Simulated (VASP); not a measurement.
Wanted: the native input for a VASP 6.6.1 run.

* Task: single point
* Functional: r2SCAN
* Potentials or basis: VASP PAW PBE potentials, release 64 (Pd, Lu)
* Cutoff: 520 eV
* k mesh: 5 × 5 × 1
* Occupations: fermi-dirac, width 0.1 eV
* Spin: collinear spin, ferromagnetic start
* Starting moments: [1.0, 1.0, 0.0, 0.0] μB
* Dipole correction: yes
* Electric field (eV/Å): -0.164
* Further INCAR settings: ALGO = Normal; EDIFF = 1e-06; NBANDS = 47; EFIELD = 0.164

LuPd, a slab with vacuum:

```xyz
4
Lattice="-3.4831 0.0000 0.0000 -0.0005 3.5713 0.0000 0.0000 0.0000 -22.4293" Properties=species:S:1:pos:R:3 pbc="T T T"
Pd   -1.7610    1.9543  -12.0369
Pd   -1.8426    1.9107   -8.5000
Lu   -0.0564    0.0479  -13.9293
Lu   -3.4490    0.2176  -10.2349
```

The input as run:

POSCAR

```
LuPd
1.0
   -3.4830550000      0.0000000000      0.0000000000
   -0.0005320000      3.5713360000      0.0000000000
    0.0000000000      0.0000000000    -22.4293276800
Pd Lu
2 2
Direct
    0.5054960000      0.5472320000      0.5366586700
    0.5289310000      0.5350030000      0.3789681100
    0.0161840000      0.0134100000      0.6210318900
    0.9902090000      0.0609350000      0.4563158700
```

INCAR.step1

```
SYSTEM = LuPd
PREC     = Accurate       ! precision mode
ENCUT    = 520            ! plane-wave cutoff, eV
ISMEAR   = -1             ! smearing method
SIGMA    = 0.1            ! smearing width, eV
LREAL    = .FALSE.        ! projectors in reciprocal space
LASPH    = .TRUE.         ! aspherical terms in the spheres
NELM     = 150            ! most SCF steps
ISPIN    = 2              ! spin polarisation
MAGMOM   = 1 1 0 0        ! initial moments
LMAXMIX  = 4              ! l up to which the mixer works
LDIPOL   = .TRUE.       
IDIPOL   = 3            
DIPOL    = 0.5 0.5 0.498
NBANDS   = 47             ! bands
EFIELD   = 0.164        
GGA      = PE             ! functional
ALGO     = Normal         ! electronic algorithm
EDIFF    = 1E-4           ! SCF threshold, eV
LWAVE    = .TRUE.         ! write WAVECAR
LCHARG   = .FALSE.        ! write CHGCAR
```

INCAR.step2

```
SYSTEM = LuPd
PREC     = Accurate       ! precision mode
ENCUT    = 520            ! plane-wave cutoff, eV
EDIFF    = 1E-6           ! SCF threshold, eV
ISMEAR   = -1             ! smearing method
SIGMA    = 0.1            ! smearing width, eV
LREAL    = .FALSE.        ! projectors in reciprocal space
LASPH    = .TRUE.         ! aspherical terms in the spheres
NELM     = 150            ! most SCF steps
ALGO     = Normal         ! electronic algorithm
ISIF     = 2              ! what is computed and relaxed
LWAVE    = .FALSE.        ! write WAVECAR
LCHARG   = .FALSE.        ! write CHGCAR
ISPIN    = 2              ! spin polarisation
MAGMOM   = 1 1 0 0        ! initial moments
LORBIT   = 11             ! projections on sites
LMAXMIX  = 4              ! l up to which the mixer works
LDIPOL   = .TRUE.       
IDIPOL   = 3            
DIPOL    = 0.5 0.5 0.498
METAGGA  = R2SCAN         ! meta-GGA
LMIXTAU  = .TRUE.       
NBANDS   = 47             ! bands
EFIELD   = 0.164        
ISTART   = 1
```

KPOINTS

```
regular mesh
0
G
  5 5 1
  0 0 0
```

Potentials or basis: VASP PAW PBE potentials, release 64 (Pd, Lu).

Run with:

```console
$ cat potpaw_PBE.64/Pd/POTCAR potpaw_PBE.64/Lu/POTCAR > POTCAR
$ cp INCAR.step1 INCAR
$ mpirun -np 1 vasp_std > vasp.out
$ cp INCAR.step2 INCAR
$ mpirun -np 1 vasp_std > vasp.out
```

Results of the run:

```
Largest force                                         : 1.507 eV/Å
Band gap on the k mesh                                : 0.13 eV, indirect (least direct gap 0.17 eV)
Net moment                                            : 0.00 μB per cell
Valence electrons inside the program's atomic spheres : Pd 9.39, 9.24; Lu 22.89, 22.96
```

Caveat: the PAW data sets were made with another functional, which shifts forces and pressure a little; spin-orbit coupling is left out, which moves the levels of the heavy elements.

Run time: 29 min on 1 thread of AMD EPYC 9R45 96-Core Processor (Zen 5), on a shared host, peak memory 0.63 GiB.
